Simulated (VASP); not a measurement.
# Ag (Fd-3m) in VASP: notebook, part 3 of 3

VASP 6.6.1.

## 6. Electric field gradients, PBE (31.23 Å³/atom)

This run uses another cell than the first one, of 31.23 Å³/atom.

The input, INCAR:

```
SYSTEM = Ag
ALGO = Normal
EDIFF = 1E-8
ENCUT = 520
GGA = PE
ISIF = 2
ISMEAR = -1
LASPH = .True.
LCHARG = .False.
LEFG = .True.
LREAL = .False.
LWAVE = .False.
NBANDS = 18
NELM = 100
PREC = Accurate
SIGMA = 0.05
```

The input, KPOINTS:

```
k-points
0
Gamma
  11 11 11
  0 0 0
```

The input, POSCAR:

```
Ag
1.0
    0.0000000000      3.1492628698      3.1492628698
    3.1492628698      0.0000000000      3.1492628698
    3.1492628698      3.1492628698      0.0000000000
Ag
2
Direct
    0.0000000000      0.0000000000      0.0000000000
    0.2500000000      0.2500000000      0.2500000000
```

Potentials or basis: VASP PAW PBE potentials, release 64 (Ag).

Started as:

```sh
$ cat potpaw_PBE.64/Ag/POTCAR > POTCAR
$ mpirun -np 1 vasp_std > vasp.out
```

OUTCAR:

```text
SYSTEM = Ag
   EDIFF = 1E-8
   ENCUT = 520
   GGA = PE
   ISIF = 2
   ISMEAR = -1
   LASPH = .True.
   LREAL = .False.
   NELM = 100
   PREC = Accurate

 ion  position               nearest neighbor table
   1  0.000  0.000  0.000-   2 2.73   2 2.73   2 2.73   2 2.73
   2  0.250  0.250  0.250-   1 2.73   1 2.73   1 2.73   1 2.73

  LATTYP: Found a face centered cubic cell.
 ALAT       =     6.2985257396

  Lattice vectors:

 A1 = (   0.0000000000,   3.1492628698,   3.1492628698)
 A2 = (   3.1492628698,   0.0000000000,   3.1492628698)
 A3 = (   3.1492628698,   3.1492628698,   0.0000000000)

Analysis of symmetry for initial positions (statically):
=====================================================================
 Subroutine PRICEL returns:
 Original cell was already a primitive cell.

 Routine SETGRP: Setting up the symmetry group for a
 face centered cubic supercell.

 Subroutine GETGRP returns: Found 48 space group operations
 (whereof 24 operations were pure point group operations)
 out of a pool of 48 trial point group operations.

The static configuration has the point symmetry T_d .
 The point group associated with its full space group is O_h .

Analysis of symmetry for dynamics (positions and initial velocities):
=====================================================================
 Subroutine PRICEL returns:
 Original cell was already a primitive cell.

 Routine SETGRP: Setting up the symmetry group for a
 face centered cubic supercell.

 Subroutine GETGRP returns: Found 48 space group operations
 (whereof 24 operations were pure point group operations)
 out of a pool of 48 trial point group operations.

The dynamic configuration has the point symmetry T_d .
 The point group associated with its full space group is O_h .

 Subroutine INISYM returns: Found 48 space group operations
 (whereof 24 operations are pure point group operations),
 and found     1 'primitive' translations

----------------------------------------------------------------------------------------

                                     Primitive cell

  volume of cell :      62.4679

  direct lattice vectors                    reciprocal lattice vectors
     0.000000000  3.149262870  3.149262870    -0.158767312  0.158767312  0.158767312
     3.149262870  0.000000000  3.149262870     0.158767312 -0.158767312  0.158767312
     3.149262870  3.149262870  0.000000000     0.158767312  0.158767312 -0.158767312

  length of vectors
     4.453730262  4.453730262  4.453730262     0.274993051  0.274993051  0.274993051

  position of ions in fractional coordinates (direct lattice)
     0.000000000  0.000000000  0.000000000
     0.250000000  0.250000000  0.250000000

  ion indices of the primitive-cell ions
   primitive index   ion index
                 1           1
                 2           2

----------------------------------------------------------------------------------------

 KPOINTS: k-points

Automatic generation of k-mesh.
 Grid dimensions read from file:
[... 62 lines left out ...]
   LASPH  =      T    aspherical Exc in radial PAW
   ENCUT  =  520.0 eV  38.22 Ry    6.18 a.u.   8.28  8.28  8.28*2*pi/ulx,y,z
   NELM   =    100;   NELMIN=  2; NELMDL= -5     # of ELM steps
   EDIFF  = 0.1E-07   stopping-criterion for ELM
   LREAL  =      F    real-space projection
   EDIFFG = 0.1E-06   stopping-criterion for IOM
   NSW    =      0    number of steps for IOM
   IBRION =     -1    ionic relax: 0-MD 1-quasi-New 2-CG
   NFREE  =      0    steps in history (QN), initial steepest desc. (CG)
   ISIF   =      2    stress and relaxation
   ISYM   =      2    0-nonsym 1-usesym 2-fastsym
   POTIM  = 0.5000    time-step for ionic-motion
   TEBEG  =    0.0;   TEEND  =   0.0 temperature during run
   PSTRESS=    0.0 pullay stress
   NELECT =      22.0000    total number of electrons
   NUPDOWN=      -1.0000    fix difference up-down
   EMIN   =  10.00;   EMAX   =-10.00  energy-range for DOS
   EFERMI =   0.00;   METHOD = LEGACY
   ISMEAR =    -1;   SIGMA  =   0.05  broadening in eV -4-tet -1-fermi 0-gaus
   EFERMI_NEDOS =   21; number of points for ismear=-14 and -15
   IALGO  =     38    algorithm
   IMIX   =      4    mixing-type and parameters
     AMIX     =   0.40;   BMIX     =  1.00
     AMIX_MAG =   1.60;   BMIX_MAG =  1.00
  volume/ion in A,a.u.               =      31.23       210.78
  Fermi-wavevector in a.u.,A,eV,Ry     =   1.156104  2.184719 18.185219  1.336576
  Thomas-Fermi vector in A             =   2.292727
   LORBIT       =      0    0 simple, 1 ext, 2 COOP (PROOUT), +10 PAW based schemes
   GGA     = PE    functional components
[... 5 lines left out ...]
 non-spin polarized calculation
  energy-cutoff  :      520.00
  volume of cell :       62.47
 maximum number of plane-waves:      1700
 NGX is ok and might be reduce to    36
   NGX = 17   NGY = 17   NGZ = 17

 number of electron      22.0000004 magnetization

 Free energy of the ion-electron system (eV)
  ---------------------------------------------------
  ext. energy  EPLUGINS =         0.00000000
  ---------------------------------------------------
  free energy    TOTEN  =        -3.87018392 eV

  energy without entropy =       -3.86550033  energy(sigma->0) =       -3.86784213

 E-fermi :   2.3963     XC(G=0):  -8.6465

 val. band max:        2.3690367031   @ k =  -0.4545   0.1818   0.0000
 cond. band min:       2.4316663830   @ k =  -0.2727   0.4545   0.1818
 fundamental gap:      0.0626296798
 Fermi energy:         2.3963246039

 k-point     1 :       0.0000    0.0000    0.0000
  band No.  band energies     occupation
      1      -2.1198      2.00000
      2      -1.9987      2.00000
      3      -1.9987      2.00000
      4      -1.9987      2.00000
      5      -1.9916      2.00000
      6      -1.9916      2.00000
[... 481 lines left out ...]
      5      -1.6121      2.00000
      6      -1.5434      2.00000
[... 10 lines left out ...]
     17      12.4781      0.00000
     18      12.7253      0.00000

 [... further k-points ...]
[... 5 lines left out ...]
  --------------------------------------------------------------------------------------
  -------------------------------------------------------------------------------------
  Total       -0.4285216     -0.4285216     -0.4285216      0.0000000      0.0000000     -0.0000000
  in kB      -10.9907302    -10.9907302    -10.9907302      0.0000000      0.0000000     -0.0000000
  external PRESSURE =     -10.9907302 kB  Pullay stress =       0.0000000 kB

 VOLUME and BASIS-vectors are now :
 -----------------------------------------------------------------------------
  energy-cutoff  :      520.00
  volume of cell :       62.47
      direct lattice vectors                 reciprocal lattice vectors
     0.000000000  3.149262870  3.149262870    -0.158767312  0.158767312  0.158767312
     3.149262870  0.000000000  3.149262870     0.158767312 -0.158767312  0.158767312
     3.149262870  3.149262870  0.000000000     0.158767312  0.158767312 -0.158767312

 POSITION                                       TOTAL-FORCE (eV/Angst)
 -----------------------------------------------------------------------------------
      0.00000      0.00000      0.00000        -0.000000     -0.000000     -0.000000
      1.57463      1.57463      1.57463         0.000000      0.000000      0.000000
 -----------------------------------------------------------------------------------
    total drift:                                0.000000      0.000000      0.000000

  FREE ENERGIE OF THE ION-ELECTRON SYSTEM (eV)
  ---------------------------------------------------
  free  energy   TOTEN  =        -3.8701839248 eV

  energy  without entropy=       -3.8655003283  energy(sigma->0) =       -3.86784213

 Electric field gradients (V/A^2)
---------------------------------------------------------------------
 ion       V_xx      V_yy      V_zz      V_xy      V_xz      V_yz
---------------------------------------------------------------------
   1      -0.000     0.000     0.000     0.000     0.000     0.000
   2      -0.000     0.000     0.000     0.000     0.000     0.000
---------------------------------------------------------------------

 Electric field gradients after diagonalization (V/A^2)
 (convention: |V_zz| > |V_xx| > |V_yy|)
----------------------------------------------------------------------
 ion       V_xx      V_yy      V_zz     asymmetry (V_yy - V_xx)/ V_zz
----------------------------------------------------------------------
   1      -0.000    -0.000     0.001       0.000
   2      -0.000    -0.000     0.001       0.000
----------------------------------------------------------------------

           NMR quadrupolar parameters

 Cq : quadrupolar parameter    Cq=e*Q*V_zz/h
 eta: asymmetry parameters     (V_yy - V_xx)/ V_zz
 Q  : nuclear electric quadrupole moment in mb (millibarn)
----------------------------------------------------------------------
 ion       Cq(MHz)       eta       Q (mb)
----------------------------------------------------------------------
   1       0.000       0.000       1.000
   2       0.000       0.000       1.000
----------------------------------------------------------------------
```

OSZICAR:

```text
N       E                     dE             d eps       ncg     rms          rms(c)
DAV:   1     0.116869319522E+03    0.11687E+03   -0.10602E+04  2064   0.109E+03
DAV:   2    -0.216079130265E+01   -0.11903E+03   -0.11185E+03  2070   0.235E+02
DAV:   3    -0.403965786897E+01   -0.18789E+01   -0.18739E+01  2360   0.337E+01
DAV:   4    -0.404881940048E+01   -0.91615E-02   -0.91609E-02  2256   0.228E+00
DAV:   5    -0.404896323584E+01   -0.14384E-03   -0.14383E-03  2274   0.302E-01    0.372E+00
DAV:   6    -0.387470876089E+01    0.17425E+00   -0.63121E-01  2190   0.721E+00    0.278E+00
DAV:   7    -0.387158191781E+01    0.31268E-02   -0.52631E-03  2118   0.560E-01    0.161E+00
DAV:   8    -0.387015432326E+01    0.14276E-02   -0.94778E-04  2146   0.233E-01    0.239E-02
DAV:   9    -0.387017761643E+01   -0.23293E-04   -0.19605E-05  2364   0.324E-02    0.103E-02
DAV:  10    -0.387018403181E+01   -0.64154E-05   -0.50908E-06  2186   0.167E-02    0.642E-04
DAV:  11    -0.387018398562E+01    0.46199E-07   -0.38893E-08  2334   0.134E-03    0.369E-04
DAV:  12    -0.387018392863E+01    0.56982E-07   -0.14759E-08  1850   0.708E-04    0.796E-05
DAV:  13    -0.387018392481E+01    0.38235E-08   -0.45163E-10  1154   0.174E-04
   1 F= -.38701839E+01 E0= -.38678421E+01  d E =-.468360E-02
```

Run time: 77 s. Hardware: 1 thread of Intel Xeon 8259CL, shared host; peak memory 0.22 GiB.

What came out:

```yaml
Free_energy: -3.8702 eV
Pressure: -1.1 GPa
Band_gap_on_the_k_mesh: zero (bands 11 and 12 overlap by 0.44 eV)
Largest_electric_field_gradient_by_atom: zero within the noise of the run
```

## 7. Summary

```csv
cell,gap on the mesh (eV),pressure (GPa)
"a = 4.336 Å, angles 60.0°, 2 atoms",none,1.3
"a = 4.366 Å, angles 60.0°, 2 atoms",none,0.6
"a = 4.396 Å, angles 60.0°, 2 atoms",none,-0.1
"a = 4.425 Å, angles 60.0°, 2 atoms",none,-0.6
"a = 4.454 Å, angles 60.0°, 2 atoms",none,-1.1
```

Alike in all rows: task electric field gradients; level PBE; potentials or basis VASP PAW PBE potentials, release 64 (Ag); no spin polarisation; k mesh 11 × 11 × 11; cutoff (eV) 520; smearing fermi-dirac 0.05 eV.

Absolute energies hang on the potentials; compare differences alone.
